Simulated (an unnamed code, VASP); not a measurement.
# NiO in VASP and in the unnamed code

The input POSCAR:

```
NiO
1.0
    0.0000000000      2.1005700000      2.1005700000
    2.1005700000      0.0000000000      2.1005700000
    2.1005700000      2.1005700000      0.0000000000
Ni O
1 1
Direct
    0.0000000000      0.0000000000      0.0000000000
    0.5000000000      0.5000000000      0.5000000000
```

Contents of INCAR.step1:

```
SYSTEM = NiO
PREC = Accurate ; ENCUT = 770
ISMEAR = -1 ; SIGMA = 0.1
LREAL = .False. ; LASPH = .True.
NELM = 200 ; LMAXMIX = 4
LDAU = .True. ; LDAUTYPE = 2
LDAUL = 2 -1 ; LDAUU = 3.1 0
LDAUJ = 0 0 ; NBANDS = 19
GGA = PE ; ALGO = Normal
EDIFF = 1E-5 ; LWAVE = .True.
LCHARG = .False. ; GGA_COMPAT = .False.
```

The input INCAR.step2:

```
SYSTEM = NiO
PREC = Accurate ; ENCUT = 770
EDIFF = 1E-6 ; ISMEAR = -1
SIGMA = 0.1 ; LREAL = .False.
LASPH = .True. ; NELM = 200
ALGO = Normal ; ISIF = 2
LWAVE = .False. ; LCHARG = .False.
LMAXMIX = 4 ; LDAU = .True.
LDAUTYPE = 2 ; LDAUL = 2 -1
LDAUU = 3.1 0 ; LDAUJ = 0 0
LDAUPRINT = 1 ; METAGGA = R2SCAN
LMIXTAU = .True. ; NBANDS = 19
ISTART = 1 ; GGA_COMPAT = .False.
```

KPOINTS

```
Automatic mesh
0
Gamma
  7 7 7
  0 0 0
```

Input for the unnamed code:

```yaml
crystal:
  lattice:
    - [0.0, 2.10057, 2.10057]
    - [2.10057, 0.0, 2.10057]
    - [2.10057, 2.10057, 0.0]
  atoms:
    - { symbol: Ni, position: [0.0, 0.0, 0.0] }
    - { symbol: O, position: [0.5, 0.5, 0.5] }
  symmetry: { tolerance: 0.0003 }
kpoints:
  mp_grid: { grid: [7, 7, 7], shift: [0, 0, 0] }
magnetization:
  spin_polarized: false
scf:
  occupations: { method: fermi_dirac }
hamiltonian:
  pseudopotentials: { kind: paw }
  xc: r2scan
  hubbard:
    projectors: all-electron-ortho-atomic
    sites: [{ species: Ni, l: d, u_eff: 3.1 }]
basis:
  ecutwfc: 500
output:
  forces: true
  stress: true
  eigenvalues: true
  write_density: true
  write_potential: true
  elf: true
  volumetric_format: npy
```

Alike in both runs: task single point; functional r2SCAN; k mesh 7 × 7 × 7; no spin polarisation; Hubbard terms Ni d U = 3.1 eV.

|  | VASP | unnamed code |
| --- | --- | --- |
| version | VASP 6.6.1 | unnamed code |
| potentials or method | VASP PAW PBE potentials, release 64 (Ni_sv_GW, O) | PAW plane waves |
| plane-wave cutoff (eV) | 770 | 500 |
| occupations | fermi-dirac, width 0.1 eV | fermi-dirac |
| valence electrons in the cell | 24 | 24 |

|  | VASP | unnamed code | unnamed code less VASP |
| --- | --- | --- | --- |
| gap on the k mesh at the Fermi level (eV) | none | none | - |
| pressure (GPa) | -14.0 | -12.8 | +1.15 |

VASP's potentials were made for PBE, not for r2SCAN. The programs project onto different local orbitals, so the same U acts differently, and such runs can settle in different states. A gap of «none» marks a metal or a gap that the smearing closes. The unnamed code's warnings: filled band counts differ across k points.

The k mesh is coarse, so the values compare programs but aren't converged.

Run times:

|  | VASP | unnamed code |
| --- | --- | --- |
| wall time | not given | 1.7 s |
| run on | 1 core | 1 thread |
| processor | Intel Xeon Platinum 8375C (Ice Lake) | Intel Xeon 6975P-C (Granite Rapids) |
| launch command | `mpirun -np 1 vasp_std > vasp.out` | `dft run input.yaml --threads 1 --pin off --max-ram 2560MiB --backend cpu --events-out ev --progress --plain --runs-dir out` |

Each run was timed once on a shared host, so it is rough. A time includes anything else that the run computed. The unnamed code was a development build.
